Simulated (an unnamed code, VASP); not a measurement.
YPd3: VASP beside the unnamed code

```
Y Pd
1.0
     4.06800    0.00000    0.00000
     0.00000    4.06800    0.00000
     0.00000    0.00000    4.06800
Y Pd
1 3
Direct
  0.99305 0.98996 0.97447
  0.99750 0.46098 0.49182
  0.51836 0.95962 0.52275
  0.49631 0.53006 0.00073
```

Alike in both runs: task single point; functional LDA; k mesh 4 × 4 × 4; occupations fermi-dirac, width 0.02 eV; no spin polarisation.

|  | VASP | unnamed code |
| --- | --- | --- |
| version | VASP 6.6.1 | unnamed code |
| potentials or method | VASP PAW LDA potentials, release 64 (Y_sv, Pd), cutoff 520 eV | plane waves, PAW |
| valence electrons in the cell | 41 | 65 |

```tsv
	VASP	unnamed code	unnamed code less VASP
pressure (GPa)	-2.2	-2.5	-0.31
traceless stress, the component that is largest in VASP (GPa)	-2.04	-2.03	+0.004
rms of the force components (eV/Å)	0.710	0.702	-0.0082
```

LDA's correlation is that of Perdew and Zunger in VASP and of Perdew and Wang (1992) in the unnamed code. Atom by atom the forces differ by 0.009 eV/Å (rms over components). VASP's potentials hold 41 valence electrons a cell and the unnamed code's 65, so a difference there can come from the potentials and not from the codes. The unnamed code's warnings: stress scf threshold loose.

The k mesh is coarse, so the values compare programs but aren't converged.
